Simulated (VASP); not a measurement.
# BiTe (P6_3/mmc) in VASP: further runs

The runs below take BiTe through single point, with PBE.

Program: VASP 6.6.1. These are calculated values, not measurements. Logs are shortened: lines on timing, memory, paths and dates and some standing lists are left out, and cuts for length are marked.

### Step 1. The cell of the first run

Symmetry: P6_3/mmc, No. 194, hexagonal system. The conventional cell has a = 4.081 Å, b = 4.081 Å, c = 8.698 Å, α = 90.00°, β = 90.00°, γ = 120.00°. Bi (site symmetry -6m2) has 6 Te at 3.21 Å and 6 Bi at 4.08 Å within 4.2 Å. Within 4.4 Å of Te (site symmetry -3m) lie 6 Bi at 3.21 Å and 8 Te at 4.08 to 4.35 Å.

### Step 2. Single point, PBE (31.37 Å³/atom)

Input file INCAR:

```
  PREC = Accurate
  ENCUT = 520
  EDIFF = 1E-7
  ISMEAR = 0
  SIGMA = 0.05
  LREAL = False
  LASPH = True
  NELM = 60
  ALGO = Normal
  ISIF = 2
  LWAVE = False
  LCHARG = True
  GGA = PE
  LELF = True
  LVHAR = True
  NBANDS = 29
```

Input file KPOINTS:

```
Automatic mesh
0
Gamma
  8 8 6
```

Input file POSCAR:

```
BiTe
1.0
    4.0811805876      0.0000000000      0.0000000000
   -2.0405902938      3.5344060663      0.0000000000
    0.0000000000      0.0000000000      8.6984811027
Bi Te
2 2
Direct
    0.3333333333      0.6666666667      0.2500000000
    0.6666666667      0.3333333333      0.7500000000
    0.0000000000      0.0000000000      0.0000000000
    0.0000000000      0.0000000000      0.5000000000
```

Potentials or basis: VASP PAW PBE potentials, release 64 (Bi_d, Te).

Run with:

```
$ cat potpaw_PBE.64/Bi_d/POTCAR potpaw_PBE.64/Te/POTCAR > POTCAR
$ mpirun -np 1 vasp_std > vasp.out
```

OUTCAR:

```text
PREC = Accurate
   ENCUT = 520
   EDIFF = 1E-7
   ISMEAR = 0
   LREAL = False
   LASPH = True
   NELM = 60
   ISIF = 2
   GGA = PE

 ion  position               nearest neighbor table
   1  0.333  0.667  0.250-   3 3.21   4 3.21   3 3.21   4 3.21   3 3.21   4 3.21
   2  0.667  0.333  0.750-   3 3.21   4 3.21   3 3.21   4 3.21   3 3.21   4 3.21
   3  0.000  0.000  0.000-   1 3.21   2 3.21   2 3.21   1 3.21   2 3.21   1 3.21
   4  0.000  0.000  0.500-   1 3.21   2 3.21   2 3.21   1 3.21   2 3.21   1 3.21

  LATTYP: Found a hexagonal cell.
 ALAT       =     4.0811805876
 C/A-ratio  =     2.1313639316

  Lattice vectors:

 A1 = (   4.0811805876,   0.0000000000,   0.0000000000)
 A2 = (  -2.0405902938,   3.5344060663,   0.0000000000)
 A3 = (   0.0000000000,   0.0000000000,   8.6984811027)

Analysis of symmetry for initial positions (statically):
=====================================================================
 Subroutine PRICEL returns:
 Original cell was already a primitive cell.

 Routine SETGRP: Setting up the symmetry group for a
 hexagonal supercell.

 Subroutine GETGRP returns: Found 24 space group operations
 (whereof 12 operations were pure point group operations)
 out of a pool of 24 trial point group operations.

The static configuration has the point symmetry D_3d.
 The point group associated with its full space group is D_6h.

Analysis of symmetry for dynamics (positions and initial velocities):
=====================================================================
 Subroutine PRICEL returns:
 Original cell was already a primitive cell.

 Routine SETGRP: Setting up the symmetry group for a
 hexagonal supercell.

 Subroutine GETGRP returns: Found 24 space group operations
 (whereof 12 operations were pure point group operations)
 out of a pool of 24 trial point group operations.

The dynamic configuration has the point symmetry D_3d.
 The point group associated with its full space group is D_6h.

 Subroutine INISYM returns: Found 24 space group operations
 (whereof 12 operations are pure point group operations),
 and found     1 'primitive' translations

----------------------------------------------------------------------------------------

                                     Primitive cell

  volume of cell :     125.4717

  direct lattice vectors                    reciprocal lattice vectors
     4.081180588  0.000000000  0.000000000     0.245027138  0.141466484  0.000000000
    -2.040590294  3.534406066  0.000000000     0.000000000  0.282932968  0.000000000
     0.000000000  0.000000000  8.698481103     0.000000000  0.000000000  0.114962600

  length of vectors
     4.081180588  4.081180588  8.698481103     0.282932968  0.282932968  0.114962600

  position of ions in fractional coordinates (direct lattice)
     0.333333333  0.666666667  0.250000000
     0.666666667  0.333333333  0.750000000
     0.000000000  0.000000000  0.000000000
     0.000000000  0.000000000  0.500000000

  ion indices of the primitive-cell ions
   primitive index   ion index
                 1           1
                 2           2
                 3           3
                 4           4

----------------------------------------------------------------------------------------

 KPOINTS: Automatic mesh

Automatic generation of k-mesh.
 Grid dimensions read from file:
 generate k-points for:    8    8    6

 Generating k-lattice:

  Cartesian coordinates                     Fractional coordinates (reciprocal lattice)
     0.030628392  0.017683311  0.000000000     0.125000000  0.000000000  0.000000000
     0.000000000  0.035366621  0.000000000     0.000000000  0.125000000  0.000000000
     0.000000000  0.000000000  0.019160433     0.000000000  0.000000000  0.166666667

  Length of vectors
     0.035366621  0.035366621  0.019160433

  Shift w.r.t. Gamma in fractional coordinates (k-lattice)
     0.000000000  0.000000000  0.000000000

 Subroutine IBZKPT returns following result:
 ===========================================

 Found     40 irreducible k-points:

 Following reciprocal coordinates:
            Coordinates               Weight
  0.000000  0.000000  0.000000      1.000000
  0.125000  0.000000  0.000000      6.000000
  0.250000  0.000000  0.000000      6.000000
  0.375000  0.000000  0.000000      6.000000
  0.500000  0.000000  0.000000      3.000000
  0.125000  0.125000  0.000000      6.000000
[... 16 lines left out ...]
  0.250000  0.000000  0.333333     12.000000
  0.375000  0.000000  0.333333     12.000000
 [... further k-points ...]
   k-points           NKPTS =     40   k-points in BZ     NKDIM =     40   number of bands    NBANDS=     29
   number of dos      NEDOS =    301   number of ions     NIONS =      4
   total plane-waves  NPLWV =  63000
   dimension x,y,z NGX =    30 NGY =   30 NGZ =   70
   dimension x,y,z NGXF=    60 NGYF=   60 NGZF=  140
   ions per type =               2   2
   NGX,Y,Z   is equivalent  to a cutoff of  12.22, 12.22, 13.38 a.u.
   NGXF,Y,Z  is equivalent  to a cutoff of  24.44, 24.44, 26.76 a.u.
 SYSTEM =  unknown system
   PREC   = accura    normal or accurate (medium, high low for compatibility)
   ISTART =      0    job   : 0-new  1-cont  2-samecut
   ICHARG =      2    charge: 1-file 2-atom 10-const
   ISPIN  =      1    spin polarized calculation?
   LNONCOLLINEAR =      F non collinear calculations
   LSORBIT =      F    spin-orbit coupling
   LASPH  =      T    aspherical Exc in radial PAW
   ENCUT  =  520.0 eV  38.22 Ry    6.18 a.u.   7.59  7.59 16.17*2*pi/ulx,y,z
   NELM   =     60;   NELMIN=  2; NELMDL= -5     # of ELM steps
   EDIFF  = 0.1E-06   stopping-criterion for ELM
   LREAL  =      F    real-space projection
   EDIFFG = 0.1E-05   stopping-criterion for IOM
   NSW    =      0    number of steps for IOM
   IBRION =     -1    ionic relax: 0-MD 1-quasi-New 2-CG
   NFREE  =      0    steps in history (QN), initial steepest desc. (CG)
   ISIF   =      2    stress and relaxation
   ISYM   =      2    0-nonsym 1-usesym 2-fastsym
   POTIM  = 0.5000    time-step for ionic-motion
   TEBEG  =    0.0;   TEEND  =   0.0 temperature during run
   PSTRESS=    0.0 pullay stress
   NELECT =      42.0000    total number of electrons
   NUPDOWN=      -1.0000    fix difference up-down
   EMIN   =  10.00;   EMAX   =-10.00  energy-range for DOS
   EFERMI =   0.00;   METHOD = LEGACY
   ISMEAR =     0;   SIGMA  =   0.05  broadening in eV -4-tet -1-fermi 0-gaus
   EFERMI_NEDOS =   21; number of points for ismear=-14 and -15
   IALGO  =     38    algorithm
   IMIX   =      4    mixing-type and parameters
     AMIX     =   0.40;   BMIX     =  1.00
     AMIX_MAG =   1.60;   BMIX_MAG =  1.00
  volume/ion in A,a.u.               =      31.37       211.68
  Fermi-wavevector in a.u.,A,eV,Ry     =   1.136692  2.148036 17.579654  1.292068
  Thomas-Fermi vector in A             =   2.273397
   LORBIT       =      0    0 simple, 1 ext, 2 COOP (PROOUT), +10 PAW based schemes
   GGA     = PE    functional components
   LHFCALC =     F    Hartree Fock is set to
   AEXX    =    0.0000 exact exchange contribution
   IVDW    =     0    specifies the selected vdW correction
   LEPSILON=     F    determine dielectric tensor
   LRPA    =     F    only Hartree local field effects (RPA)
 non-spin polarized calculation
 Gauss-broadening in eV      SIGMA  =   0.05
  energy-cutoff  :      520.00
  volume of cell :      125.47
 maximum number of plane-waves:      3428
   NGX = 15   NGY = 15   NGZ = 33

 number of electron      42.0000008 magnetization

 Free energy of the ion-electron system (eV)
  ---------------------------------------------------
  ext. energy  EPLUGINS =         0.00000000
  ---------------------------------------------------
  free energy    TOTEN  =       -14.19174668 eV

  energy without entropy =      -14.18888502  energy(sigma->0) =      -14.19031585

 E-fermi :   7.4431     XC(G=0):  -9.8317

 val. band max:        7.4195097898   @ k =   0.3750   0.2500   0.1667
 cond. band min:       7.4441415223   @ k =   0.3750   0.1250   0.5000
 fundamental gap:      0.0246317325
 Fermi energy:         7.4430562126

 k-point     1 :       0.0000    0.0000    0.0000
  band No.  band energies     occupation
      1     -15.8258      2.00000
      2     -15.8219      2.00000
      3     -15.8066      2.00000
      4     -15.8066      2.00000
      5     -15.8066      2.00000
      6     -15.8066      2.00000
[... 21 lines left out ...]
     28      13.3672      0.00000
     29      13.6813      0.00000

 k-point     2 :       0.1250    0.0000    0.0000
  band No.  band energies     occupation
      1     -15.8235      2.00000
      2     -15.8200      2.00000
      3     -15.8102      2.00000
      4     -15.8083      2.00000
      5     -15.8081      2.00000
      6     -15.8063      2.00000
[... 21 lines left out ...]
     28      12.7525      0.00000
     29      13.9579      0.00000

 k-point     3 :       0.2500    0.0000    0.0000
  band No.  band energies     occupation
      1     -15.8200      2.00000
      2     -15.8178      2.00000
      3     -15.8176      2.00000
      4     -15.8137      2.00000
      5     -15.8103      2.00000
      6     -15.8068      2.00000
[... 21 lines left out ...]
     28      12.9260      0.00000
     29      13.7208      0.00000

 k-point     4 :       0.3750    0.0000    0.0000
  band No.  band energies     occupation
      1     -15.8247      2.00000
      2     -15.8195      2.00000
      3     -15.8192      2.00000
      4     -15.8187      2.00000
      5     -15.8122      2.00000
      6     -15.8076      2.00000
[... 21 lines left out ...]
     28      12.0575      0.00000
     29      15.1435      0.00000

 k-point     5 :       0.5000    0.0000    0.0000
  band No.  band energies     occupation
      1     -15.8276      2.00000
      2     -15.8214      2.00000
      3     -15.8201      2.00000
      4     -15.8194      2.00000
      5     -15.8129      2.00000
      6     -15.8079      2.00000
[... 21 lines left out ...]
     28      11.7549      0.00000
     29      15.7281      0.00000
[... 510 lines left out ...]
     28      12.8306      0.00000
     29      13.9456      0.00000

 k-point    22 :       0.1250    0.0000    0.3333
  band No.  band energies     occupation
      1     -15.8227      2.00000
      2     -15.8209      2.00000
      3     -15.8099      2.00000
      4     -15.8090      2.00000
      5     -15.8078      2.00000
      6     -15.8068      2.00000
[... 21 lines left out ...]
     28      13.0166      0.00000
     29      13.0568      0.00000

 k-point    23 :       0.2500    0.0000    0.3333
  band No.  band energies     occupation
      1     -15.8197      2.00000
      2     -15.8189      2.00000
      3     -15.8161      2.00000
      4     -15.8146      2.00000
      5     -15.8094      2.00000
      6     -15.8077      2.00000
[... 21 lines left out ...]
     28      12.6350      0.00000
     29      13.9444      0.00000

 k-point    24 :       0.3750    0.0000    0.3333
  band No.  band energies     occupation
      1     -15.8237      2.00000
      2     -15.8212      2.00000
      3     -15.8188      2.00000
      4     -15.8187      2.00000
      5     -15.8110      2.00000
      6     -15.8087      2.00000
[... 21 lines left out ...]
     28      12.4351      0.00000
     29      14.6495      0.00000

 [... further k-points ...]

------------------------ aborting loop because EDIFF is reached ----------------------------------------

  FORCE on cell =-STRESS in cart. coord.  units (eV):
  Direction    XX          YY          ZZ          XY          YZ          ZX
  --------------------------------------------------------------------------------------
  -------------------------------------------------------------------------------------
  Total        2.1616319      2.1616319      2.1517145      0.0000000      0.0000000      0.0000000
  in kB       27.6023876     27.6023876     27.4757489      0.0000000      0.0000000      0.0000000
  external PRESSURE =      27.5601747 kB  Pullay stress =       0.0000000 kB

 VOLUME and BASIS-vectors are now :
 -----------------------------------------------------------------------------
  energy-cutoff  :      520.00
  volume of cell :      125.47
      direct lattice vectors                 reciprocal lattice vectors
     4.081180588  0.000000000  0.000000000     0.245027138  0.141466484  0.000000000
    -2.040590294  3.534406066  0.000000000     0.000000000  0.282932968  0.000000000
     0.000000000  0.000000000  8.698481103     0.000000000  0.000000000  0.114962600

 POSITION                                       TOTAL-FORCE (eV/Angst)
 -----------------------------------------------------------------------------------
     -0.00000      2.35627      2.17462        -0.000000      0.000000      0.000000
      2.04059      1.17814      6.52386         0.000000     -0.000000      0.000000
      0.00000      0.00000      0.00000         0.000000      0.000000      0.000000
      0.00000      0.00000      4.34924         0.000000      0.000000      0.000000
 -----------------------------------------------------------------------------------
    total drift:                                0.000000     -0.000000      0.000000

  FREE ENERGIE OF THE ION-ELECTRON SYSTEM (eV)
  ---------------------------------------------------
  free  energy   TOTEN  =       -14.1917466770 eV

  energy  without entropy=      -14.1888850152  energy(sigma->0) =      -14.19031585
```

Run time: 2.8 min. Hardware: 1 thread of Intel Xeon Platinum 8559C (Emerald Rapids), shared host; peak memory 0.3 GiB.

Results:

| Item | Value |
| --- | --- |
| Free energy | -14.1917 eV |
| Pressure | 2.8 GPa |
| Band gap on the k mesh | zero (bands 21 and 22 overlap by 2.94 eV) |

Levels at points of the mesh, in eV from the Fermi level:
| k point | band 17 | band 18 | band 19 | band 20 | band 21 | band 22 | band 23 | band 24 | band 25 | band 26 |
| --- | --- | --- | --- | --- | --- | --- | --- | --- | --- | --- |
| (0.00, 0.00, 0.00) | -1.45 | -0.70 | -0.60 | -0.60 | 0.73 | 0.73 | 0.80 | 2.36 | 2.36 | 3.36 |
| (0.50, 0.00, 0.00) | -3.06 | -1.97 | -1.90 | -1.89 | -1.45 | -0.80 | -0.23 | 2.28 | 2.98 | 3.32 |
| (0.00, 0.00, 0.50) | -1.13 | -1.13 | -1.13 | -1.13 | 1.59 | 1.59 | 1.59 | 1.59 | 2.44 | 2.44 |
| (0.50, 0.00, 0.50) | -3.93 | -3.93 | -2.53 | -2.53 | 0.67 | 0.67 | 1.61 | 1.61 | 1.92 | 1.92 |

Caveat: spin-orbit coupling is left out, which moves the levels of the heavy elements.

### Step 3. Single point, PBE (31.87 Å³/atom)

This run uses another cell than the first one, of 31.87 Å³/atom.

Input file INCAR:

```
PREC = Accurate
ENCUT = 520
EDIFF = 1E-6
ISMEAR = 0
SIGMA = 0.05
LREAL = F
LASPH = T
NELM = 60
ALGO = Normal
ISIF = 2
LWAVE = F
LCHARG = F
GGA = PE
NBANDS = 29
```

KPOINTS is that of step 2.

Input file POSCAR:

```
BiTe
1.0
    4.1126006174      0.0000000000      0.0000000000
   -2.0563003087      3.5616166103      0.0000000000
    0.0000000000      0.0000000000      8.7020465182
Bi Te
2 2
Direct
    0.3333333333      0.6666666667      0.2500000000
    0.6666666667      0.3333333333      0.7500000000
    0.0000000000      0.0000000000      0.0000000000
    0.0000000000      0.0000000000      0.5000000000
```

Potentials or basis: VASP PAW PBE potentials, release 64 (Bi_d, Te).

Run with:

```
$ cat potpaw_PBE.64/Bi_d/POTCAR potpaw_PBE.64/Te/POTCAR > POTCAR
$ mpirun -np 1 vasp_std > vasp.out
```

Run time: 2.1 min. Hardware: 1 thread of Intel Xeon Platinum 8559C (Emerald Rapids), shared host; peak memory 0.31 GiB.

The run converged. Its results:

```
Free energy            : -14.2212 eV
Pressure               : 1.9 GPa
Band gap on the k mesh : zero (bands 21 and 22 overlap by 2.84 eV)
```

Levels at points of the mesh, in eV from the Fermi level:
```tsv
k point	band 18	band 19	band 20	band 21	band 22	band 23	band 24	band 25
(0.00, 0.00, 0.00)	-0.78	-0.64	-0.64	0.66	0.66	0.71	2.28	2.28
(0.50, 0.00, 0.00)	-1.96	-1.86	-1.85	-1.46	-0.80	-0.25	2.28	3.00
(0.00, 0.00, 0.50)	-1.18	-1.18	-1.18	1.52	1.52	1.52	1.52	2.32
(0.50, 0.00, 0.50)	-3.88	-2.54	-2.54	0.67	0.67	1.57	1.57	1.89
```

Caveat: spin-orbit coupling is left out, which moves the levels of the heavy elements.

The gap in the log of VASP goes by the Fermi energy; the results here count the filled bands.